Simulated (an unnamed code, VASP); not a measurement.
## Two plane-wave programs on Si

```xyz
4
Lattice="3.8321 0.0000 0.0000 -1.9161 3.3187 0.0000 0.0000 0.0000 6.3412" Properties=species:S:1:pos:R:3 pbc="T T T"
Si    0.0000    2.2125    0.0036
Si    1.9161    1.1062    3.1742
Si    0.0000    2.2125    2.3744
Si    1.9161    1.1062    5.5450
```

Alike in both runs: task single point; functional r2SCAN; k mesh 12 × 12 × 4; no spin polarisation.

|  | VASP | unnamed code |
| --- | --- | --- |
| version | VASP 6.6.1 | unnamed code |
| potentials or method | VASP PAW PBE potentials, release 64 (Si) | plane waves, PAW |
| plane-wave cutoff (eV) | 520 | 500 |
| occupations | gaussian, width 0.01 eV | fixed |
| valence electrons in the cell | 16 | 16 |

VASP gave:

- gap on the k mesh at the Fermi level (eV): 0.62
- pressure (GPa): -0.2

Question: Estimate the unnamed code's values.

Answer: gap on the k mesh at the Fermi level (eV): 0.61; pressure (GPa): 0.0.

VASP's potentials were made for PBE, not for r2SCAN.

Run times:

|  | VASP | unnamed code |
| --- | --- | --- |
| wall time | not given | 1.3 s |
| run on | 1 core | 4 threads |
| processor | AMD EPYC 9R45 (Zen 5) | AMD EPYC 9R45 (Zen 5) |
| launch command | `mpirun -np 1 vasp_std > vasp.out` | `dft run input.yaml --threads 4 --pin off --max-ram 7372MiB --backend cpu --events-out ev --progress --plain --runs-dir out` |

Each run was timed once on a shared host, so it is rough. A time includes anything else that the run computed. The unnamed code was a development build. These times show the scale of the cost.
